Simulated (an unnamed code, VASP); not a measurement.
# Two plane-wave programs on K

File INCAR:

```
AGGAC = 1.0
AGGAX = 1.0
ALDAC = 0.0
ALDAX = 1.0
ALGO = Normal
EDIFF = 1E-6
ENCUT = 520
GGA = B5
ISIF = 2
ISMEAR = -1
LASPH = True
LCHARG = False
LREAL = False
LWAVE = False
NBANDS = 16
NELM = 100
PREC = Accurate
SIGMA = 0.1
```

KPOINTS

```
k-points
0
Gamma
  6 6 6
```

The input POSCAR:

```
K
1.0
    0.0000000000      5.0784803390      5.0784803390
    5.0784803390      0.0000000000      5.0784803390
    5.0784803390      5.0784803390      0.0000000000
K
2
Direct
    0.1250000000      0.1250000000      0.1250000000
    0.8750000000      0.8750000000      0.8750000000
```

Input for the unnamed code:

```yaml
crystal:
  lattice:
    - [0.0, 5.078480339, 5.078480339]
    - [5.078480339, 0.0, 5.078480339]
    - [5.078480339, 5.078480339, 0.0]
  atoms:
    - { symbol: K, position: [0.125, 0.125, 0.125] }
    - { symbol: K, position: [0.875, 0.875, 0.875] }
hamiltonian:
  xc: blyp
  pseudopotentials:
    kind: paw
    paw:
      K: "pseudopotentials/K.paw"
basis:
  ecutwfc: 420
  fft_grid_basis: typed
kpoints:
  mp_grid: { grid: [6, 6, 6], shift: [0, 0, 0] }
magnetization:
  spin_polarized: false
scf:
  occupations: { method: fermi_dirac, width: 0.1 }
  lower_state_search: "off"
output:
  stress: true
  write_density: true
  write_potential: true
  elf: true
  volumetric_format: npy
```

Alike in both runs: task single point; functional BLYP; k mesh 6 × 6 × 6; occupations fermi-dirac, width 0.1 eV; no spin polarisation.

|  | VASP | unnamed code |
| --- | --- | --- |
| version | VASP 6.6.1 | unnamed code |
| potentials or method | VASP PAW PBE potentials, release 64 (K_sv) | plane waves (420 eV) with PAW, scalar-relativistic |
| plane-wave cutoff (eV) | 520 | 420 |
| valence electrons in the cell | 18 | 18 |

|  | VASP | unnamed code | unnamed code less VASP |
| --- | --- | --- | --- |
| pressure (GPa) | 0.0 | 0.0 | +0.01 |

VASP's potentials were made for PBE, not for BLYP. The functional is the same, so the differences come from potentials, cutoffs and numerics.
